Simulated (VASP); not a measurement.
Write the native input for VASP 6.6.1 that does the following.

```
Task                   : single point
Functional             : PBE
Potentials or basis    : VASP PAW PBE potentials, release 64 (Ga_d, Ge_d, O)
Cutoff                 : 600 eV
k mesh                 : 4 × 4 × 2
Occupations            : gaussian, width 0.15 eV
Spin                   : no spin polarisation
Dipole correction      : no
Further INCAR settings : ALGO = Normal; EDIFF = 1e-06; NBANDS = 45
```

The structure of Ga2Ge2O3 lies in POSCAR:

```
Ga2Ge2O3
1.0
    3.6226175134     -0.0000000031      0.0000000000
   -1.8113087540      3.1372787963      0.0000000000
    0.0000000000      0.0000000000      9.1398952393
Ga Ge O
2 2 3
Direct
    0.6666666667      0.3333333333      0.8692764378
    0.3333333333      0.6666666667      0.1307235622
    0.3333333333      0.6666666667      0.5587853608
    0.6666666667      0.3333333333      0.4412146392
    0.3333333333      0.6666666667      0.7603770633
    0.6666666667      0.3333333333      0.2396229367
    0.0000000000      0.0000000000      0.0000000000
```

The cell was generated, and may not be a known phase.

These files were run (other wordings do the same):

INCAR

```
SYSTEM = Ga2Ge2O3
  PREC = Accurate
  ENCUT = 600
  EDIFF = 1E-6
  ISMEAR = 0
  SIGMA = 0.15
  LREAL = .False.
  LASPH = .True.
  NELM = 120
  ALGO = Normal
  ISIF = 2
  LWAVE = .False.
  LCHARG = .False.
  GGA = PE
  NBANDS = 45
  GGA_COMPAT = .False.
```

KPOINTS

```
regular mesh
0
Gamma
  4 4 2
  0 0 0
```

Potentials or basis: VASP PAW PBE potentials, release 64 (Ga_d, Ge_d, O).

The run is started by

```sh
$ cat potpaw_PBE.64/Ga_d/POTCAR potpaw_PBE.64/Ge_d/POTCAR potpaw_PBE.64/O/POTCAR > POTCAR
$ mpirun -np 1 vasp_std > vasp.out
```

It gave:

```json
{"Pressure": "0.1 GPa", "Largest force": "0.033 eV/Å", "Band gap on the k mesh": "zero (bands 36 and 37 overlap by 1.05 eV)"}
```

Caveat: the k points lie up to 0.50 Å⁻¹ apart, too coarse for converged energies and pressures of a metal.

Run time: 71 s on 1 thread of Intel Xeon 8481C, on a shared host, peak memory 0.27 GiB.
